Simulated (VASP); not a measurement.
# ZrSe3 (P2_1/m) in VASP: single point with LDA

Aim: the single point of ZrSe3 with LDA.

All numbers are computed with VASP 6.6.1; they aren't measurements. Logs are shortened: lines on timing, memory, paths and dates and some standing lists are left out, and cuts for length are marked.

## 1. The cell of the first run

Symmetry: P2_1/m, No. 11, monoclinic system. The conventional cell has a = 5.264 Å, b = 3.671 Å, c = 9.253 Å, α = 90.00°, β = 96.64°, γ = 90.00°. Within 3.7 Å of Zr (site symmetry m) lie 8 Se at 2.70 to 2.81 Å and 2 Zr at 3.67 Å. Within 3.9 Å of Se (site symmetry m) lie 4 Zr at 2.72 to 2.81 Å and 12 Se at 3.37 to 3.80 Å. Within 3.2 Å of Se (site symmetry m) lie 2 Se at 2.40 to 2.86 Å and 2 Zr at 2.70 Å. Se (site symmetry m) has 2 Se at 2.40 to 2.86 Å and 2 Zr at 2.71 Å within 3.2 Å.

## 2. Single point, LDA

File INCAR:

```
ALGO = Normal
EDIFF = 1E-6
ENCUT = 520
GGA = CA
ISIF = 2
ISMEAR = 0
LASPH = True
LCHARG = False
LREAL = False
LWAVE = False
NBANDS = 40
NELM = 100
PREC = Accurate
SIGMA = 0.1
```

File KPOINTS:

```
k-points
0
Gamma
  8 10 4
```

File POSCAR:

```
ZrSe3
1.0
    5.2640334174      0.0000000000      0.0365073632
    0.0000000000      3.6714161753      0.0000000000
   -1.1329801748      0.0000000000      9.1835039226
Zr Se
2 6
Direct
    0.2830319441      0.2500000000      0.6625171293
    0.7169680559      0.7500000000      0.3374828707
    0.7618826276      0.2500000000      0.5563021149
    0.2381173724      0.7500000000      0.4436978851
    0.4507374470      0.2500000000      0.1688376659
    0.5492625530      0.7500000000      0.8311623341
    0.9062200229      0.2500000000      0.1628390369
    0.0937799771      0.7500000000      0.8371609631
```

Potentials or basis: VASP PAW LDA potentials, release 64 (Zr_sv, Se).

On the command line:

```
$ cat potpaw_LDA.64/Zr_sv/POTCAR potpaw_LDA.64/Se/POTCAR > POTCAR
$ mpirun -np 1 vasp_std > vasp.out
```

OUTCAR:

```text
EDIFF = 1E-6
   ENCUT = 520
   GGA = CA
   ISIF = 2
   ISMEAR = 0
   LASPH = True
   LREAL = False
   NELM = 100
   PREC = Accurate

 ion  position               nearest neighbor table
   1  0.283  0.250  0.663-   6 2.70   6 2.70   8 2.71   8 2.71   4 2.72   4 2.72   3 2.81   3 2.81

   2  0.717  0.750  0.337-   5 2.70   5 2.70   7 2.71   7 2.71   3 2.72   3 2.72   4 2.81   4 2.81

   3  0.762  0.250  0.556-   2 2.72   2 2.72   1 2.81   1 2.81
   4  0.238  0.750  0.444-   1 2.72   1 2.72   2 2.81   2 2.81
   5  0.451  0.250  0.169-   7 2.40   2 2.70   2 2.70
   6  0.549  0.750  0.831-   8 2.40   1 2.70   1 2.70
   7  0.906  0.250  0.163-   5 2.40   2 2.71   2 2.71
   8  0.094  0.750  0.837-   6 2.40   1 2.71   1 2.71

  LATTYP: Found a simple monoclinic cell.
 ALAT       =     5.2641600096
 B/A-ratio  =     0.6974362802
 C/A-ratio  =     1.7577597480
 COS(beta)  =    -0.1155570896

  Lattice vectors:

 A1 = (   5.2640334174,   0.0000000000,   0.0365073632)
 A2 = (   0.0000000000,   3.6714161753,   0.0000000000)
 A3 = (  -1.1329801748,   0.0000000000,   9.1835039226)

Analysis of symmetry for initial positions (statically):
=====================================================================
 Subroutine PRICEL returns:
 Original cell was already a primitive cell.

 Routine SETGRP: Setting up the symmetry group for a
 simple monoclinic supercell.

 Subroutine GETGRP returns: Found  4 space group operations
 (whereof  2 operations were pure point group operations)
 out of a pool of  4 trial point group operations.

The static configuration has the point symmetry S_2 .
 The point group associated with its full space group is C_2h.

Analysis of symmetry for dynamics (positions and initial velocities):
=====================================================================
 Subroutine PRICEL returns:
 Original cell was already a primitive cell.

 Routine SETGRP: Setting up the symmetry group for a
 simple monoclinic supercell.

 Subroutine GETGRP returns: Found  4 space group operations
 (whereof  2 operations were pure point group operations)
 out of a pool of  4 trial point group operations.

The dynamic configuration has the point symmetry S_2 .
 The point group associated with its full space group is C_2h.

 Subroutine INISYM returns: Found  4 space group operations
 (whereof  2 operations are pure point group operations),
 and found     1 'primitive' translations

----------------------------------------------------------------------------------------

                                     Primitive cell

  volume of cell :     177.6365

  direct lattice vectors                    reciprocal lattice vectors
     5.264033417  0.000000000  0.036507363     0.189805999  0.000000000  0.023416600
     0.000000000  3.671416175  0.000000000     0.000000000  0.272374460  0.000000000
    -1.132980175  0.000000000  9.183503923    -0.000754540  0.000000000  0.108797811

  length of vectors
     5.264160010  3.671416175  9.253128572     0.191245011  0.272374460  0.108800427

  position of ions in fractional coordinates (direct lattice)
     0.283031944  0.250000000  0.662517129
     0.716968056  0.750000000  0.337482871
     0.761882628  0.250000000  0.556302115
     0.238117372  0.750000000  0.443697885
     0.450737447  0.250000000  0.168837666
     0.549262553  0.750000000  0.831162334
     0.906220023  0.250000000  0.162839037
     0.093779977  0.750000000  0.837160963

  ion indices of the primitive-cell ions
   primitive index   ion index
                 1           1
                 2           2
                 3           3
                 4           4
                 5           5
                 6           6
                 7           7
                 8           8

----------------------------------------------------------------------------------------

 KPOINTS: k-points

Automatic generation of k-mesh.
 Grid dimensions read from file:
 generate k-points for:    8   10    4

 Generating k-lattice:

  Cartesian coordinates                     Fractional coordinates (reciprocal lattice)
     0.023725750  0.000000000  0.002927075     0.125000000  0.000000000  0.000000000
     0.000000000  0.027237446  0.000000000     0.000000000  0.100000000  0.000000000
    -0.000188635  0.000000000  0.027199453     0.000000000  0.000000000  0.250000000

  Length of vectors
     0.023905626  0.027237446  0.027200107

  Shift w.r.t. Gamma in fractional coordinates (k-lattice)
     0.000000000  0.000000000  0.000000000

 Subroutine IBZKPT returns following result:
 ===========================================

 Found    108 irreducible k-points:

 Following reciprocal coordinates:
            Coordinates               Weight
  0.000000  0.000000  0.000000      1.000000
  0.125000  0.000000  0.000000      2.000000
  0.250000  0.000000  0.000000      2.000000
  0.375000  0.000000  0.000000      2.000000
  0.500000  0.000000  0.000000      1.000000
  0.000000  0.100000  0.000000      2.000000
[... 16 lines left out ...]
  0.250000  0.400000  0.000000      4.000000
  0.375000  0.400000  0.000000      4.000000
 [... further k-points ...]
   k-points           NKPTS =    108   k-points in BZ     NKDIM =    108   number of bands    NBANDS=     40
   number of dos      NEDOS =    301   number of ions     NIONS =      8
   total plane-waves  NPLWV =  78400
   dimension x,y,z NGX =    40 NGY =   28 NGZ =   70
   dimension x,y,z NGXF=    80 NGYF=   56 NGZF=  140
   ions per type =               2   6
   NGX,Y,Z   is equivalent  to a cutoff of  12.63, 12.68, 12.58 a.u.
   NGXF,Y,Z  is equivalent  to a cutoff of  25.26, 25.36, 25.15 a.u.
 SYSTEM =  unknown system
   PREC   = accura    normal or accurate (medium, high low for compatibility)
   ISTART =      0    job   : 0-new  1-cont  2-samecut
   ICHARG =      2    charge: 1-file 2-atom 10-const
   ISPIN  =      1    spin polarized calculation?
   LNONCOLLINEAR =      F non collinear calculations
   LSORBIT =      F    spin-orbit coupling
   LASPH  =      T    aspherical Exc in radial PAW
   ENCUT  =  520.0 eV  38.22 Ry    6.18 a.u.   9.79  6.83 17.20*2*pi/ulx,y,z
   NELM   =    100;   NELMIN=  2; NELMDL= -5     # of ELM steps
   EDIFF  = 0.1E-05   stopping-criterion for ELM
   LREAL  =      F    real-space projection
   EDIFFG = 0.1E-04   stopping-criterion for IOM
   NSW    =      0    number of steps for IOM
   IBRION =     -1    ionic relax: 0-MD 1-quasi-New 2-CG
   NFREE  =      0    steps in history (QN), initial steepest desc. (CG)
   ISIF   =      2    stress and relaxation
   ISYM   =      2    0-nonsym 1-usesym 2-fastsym
   POTIM  = 0.5000    time-step for ionic-motion
   TEBEG  =    0.0;   TEEND  =   0.0 temperature during run
   PSTRESS=    0.0 pullay stress
   NELECT =      60.0000    total number of electrons
   NUPDOWN=      -1.0000    fix difference up-down
   EMIN   =  10.00;   EMAX   =-10.00  energy-range for DOS
   EFERMI =   0.00;   METHOD = LEGACY
   ISMEAR =     0;   SIGMA  =   0.10  broadening in eV -4-tet -1-fermi 0-gaus
   EFERMI_NEDOS =   21; number of points for ismear=-14 and -15
   IALGO  =     38    algorithm
   IMIX   =      4    mixing-type and parameters
     AMIX     =   0.40;   BMIX     =  1.00
     AMIX_MAG =   1.60;   BMIX_MAG =  1.00
  volume/ion in A,a.u.               =      22.20       149.84
  Fermi-wavevector in a.u.,A,eV,Ry     =   1.140113  2.154501 17.685636  1.299858
  Thomas-Fermi vector in A             =   2.276815
   LORBIT       =      0    0 simple, 1 ext, 2 COOP (PROOUT), +10 PAW based schemes
   GGA     = CA    functional components
   LHFCALC =     F    Hartree Fock is set to
   AEXX    =    0.0000 exact exchange contribution
   IVDW    =     0    specifies the selected vdW correction
   LEPSILON=     F    determine dielectric tensor
   LRPA    =     F    only Hartree local field effects (RPA)
 non-spin polarized calculation
 Gauss-broadening in eV      SIGMA  =   0.10
  energy-cutoff  :      520.00
  volume of cell :      177.64
 maximum number of plane-waves:      4832
   NGX = 19   NGY = 13   NGZ = 35

 number of electron      59.9999998 magnetization

 Free energy of the ion-electron system (eV)
  ---------------------------------------------------
  ext. energy  EPLUGINS =         0.00000000
  ---------------------------------------------------
  free energy    TOTEN  =       -52.35004316 eV

  energy without entropy =      -52.34283552  energy(sigma->0) =      -52.34643934

 E-fermi :   5.3756     XC(G=0): -10.4094

 val. band max:        5.3696807102   @ k =   0.5000   0.1000   0.5000
 cond. band min:       5.3849901514   @ k =   0.2500   0.0000   0.2500
 fundamental gap:      0.0153094412
 Fermi energy:         5.3756317490

 k-point     1 :       0.0000    0.0000    0.0000
  band No.  band energies     occupation
      1     -43.2324      2.00000
      2     -43.2304      2.00000
      3     -21.5535      2.00000
      4     -21.5182      2.00000
      5     -21.4306      2.00000
      6     -21.4237      2.00000
[... 32 lines left out ...]
     39       9.1803      0.00000
     40       9.6517      0.00000

 k-point     2 :       0.1250    0.0000    0.0000
  band No.  band energies     occupation
      1     -43.2324      2.00000
      2     -43.2305      2.00000
      3     -21.5524      2.00000
      4     -21.5198      2.00000
      5     -21.4303      2.00000
      6     -21.4239      2.00000
[... 32 lines left out ...]
     39       9.0973      0.00000
     40       9.8733      0.00000

 k-point     3 :       0.2500    0.0000    0.0000
  band No.  band energies     occupation
      1     -43.2321      2.00000
      2     -43.2307      2.00000
      3     -21.5492      2.00000
      4     -21.5242      2.00000
      5     -21.4295      2.00000
      6     -21.4246      2.00000
[... 853 lines left out ...]
  band No.  band energies     occupation
      1     -43.2220      2.00000
      2     -43.2216      2.00000
      3     -21.6156      2.00000
      4     -21.6131      2.00000
      5     -21.4978      2.00000
      6     -21.4887      2.00000
[... 32 lines left out ...]
     39       9.4618      0.00000
     40       9.7249      0.00000

 k-point    24 :       0.3750    0.4000    0.0000
  band No.  band energies     occupation
      1     -43.2219      2.00000
      2     -43.2217      2.00000
      3     -21.6147      2.00000
      4     -21.6133      2.00000
      5     -21.4960      2.00000
      6     -21.4910      2.00000
[... 32 lines left out ...]
     39       9.3382      0.00000
     40       9.6260      0.00000

 [... further k-points ...]
[... 5 lines left out ...]
  --------------------------------------------------------------------------------------
  -------------------------------------------------------------------------------------
  Total        0.3993622      0.2654408      0.2572047      0.0000000      0.0000000      0.0018022
  in kB        3.6020146      2.3941218      2.3198362      0.0000000      0.0000000      0.0162547
  external PRESSURE =       2.7719908 kB  Pullay stress =       0.0000000 kB

 VOLUME and BASIS-vectors are now :
 -----------------------------------------------------------------------------
  energy-cutoff  :      520.00
  volume of cell :      177.64
      direct lattice vectors                 reciprocal lattice vectors
     5.264033417  0.000000000  0.036507363     0.189805999  0.000000000  0.023416600
     0.000000000  3.671416175  0.000000000     0.000000000  0.272374460  0.000000000
    -1.132980175  0.000000000  9.183503923    -0.000754540  0.000000000  0.108797811

 POSITION                                       TOTAL-FORCE (eV/Angst)
 -----------------------------------------------------------------------------------
      0.73927      0.91785      6.09456        -0.000001      0.000000     -0.007423
      3.39178      2.75356      3.12545         0.000001      0.000000      0.007423
      3.38030      0.91785      5.13662        -0.001002     -0.000000      0.016516
      0.75076      2.75356      4.08339         0.001002      0.000000     -0.016516
      2.18141      0.91785      1.56698        -0.051348      0.000000     -0.021758
      1.94965      2.75356      7.65303         0.051348      0.000000      0.021758
      4.58588      0.91785      1.52852         0.050708      0.000000     -0.022915
     -0.45483      2.75356      7.69149        -0.050708      0.000000      0.022915
 -----------------------------------------------------------------------------------
    total drift:                                0.000000      0.000000     -0.000000

  FREE ENERGIE OF THE ION-ELECTRON SYSTEM (eV)
  ---------------------------------------------------
  free  energy   TOTEN  =       -52.3500431574 eV

  energy  without entropy=      -52.3428355197  energy(sigma->0) =      -52.34643934
```

Run time: 11 min. Hardware: 1 thread of Intel Xeon Platinum 8488C (Sapphire Rapids), shared host; peak memory 0.65 GiB.

What came out:

```yaml
Free_energy: -52.3500 eV
Pressure: 0.3 GPa
Largest_force: 0.056 eV/Å
Band_gap_on_the_k_mesh: zero (bands 30 and 31 overlap by 0.34 eV)
```

Forces on the atoms (eV/Å):
```
Zr   0.000  0.000 -0.007
Zr   0.000  0.000  0.007
Se  -0.001  0.000  0.017
Se   0.001  0.000 -0.017
Se  -0.051  0.000 -0.022
Se   0.051  0.000  0.022
Se   0.051  0.000 -0.023
Se  -0.051  0.000  0.023
```

Levels at points of the mesh, in eV from the Fermi level:
```tsv
k point	band 26	band 27	band 28	band 29	band 30	band 31	band 32	band 33	band 34	band 35
(0.00, 0.00, 0.00)	-0.67	-0.64	-0.53	-0.15	0.26	0.72	1.04	2.90	3.06	3.26
(0.50, 0.00, 0.00)	-1.72	-1.13	-0.84	-0.27	-0.20	0.12	0.41	1.21	1.37	2.12
(0.00, 0.50, 0.00)	-2.29	-1.55	-1.55	-1.24	-1.24	2.36	2.36	3.09	3.09	3.55
(0.50, 0.50, 0.00)	-1.98	-1.81	-1.81	-1.46	-1.46	0.11	0.11	2.54	2.54	3.05
(0.00, 0.00, 0.50)	-0.63	-0.59	-0.57	-0.24	0.13	0.43	1.29	2.93	3.03	3.28
(0.50, 0.00, 0.50)	-1.60	-1.58	-1.07	-0.41	-0.37	-0.04	0.18	1.24	1.38	2.19
(0.00, 0.50, 0.50)	-2.32	-1.90	-1.90	-1.20	-1.20	2.42	2.42	3.09	3.09	3.47
(0.50, 0.50, 0.50)	-2.30	-1.63	-1.63	-1.48	-1.48	0.11	0.11	2.65	2.65	3.02
```
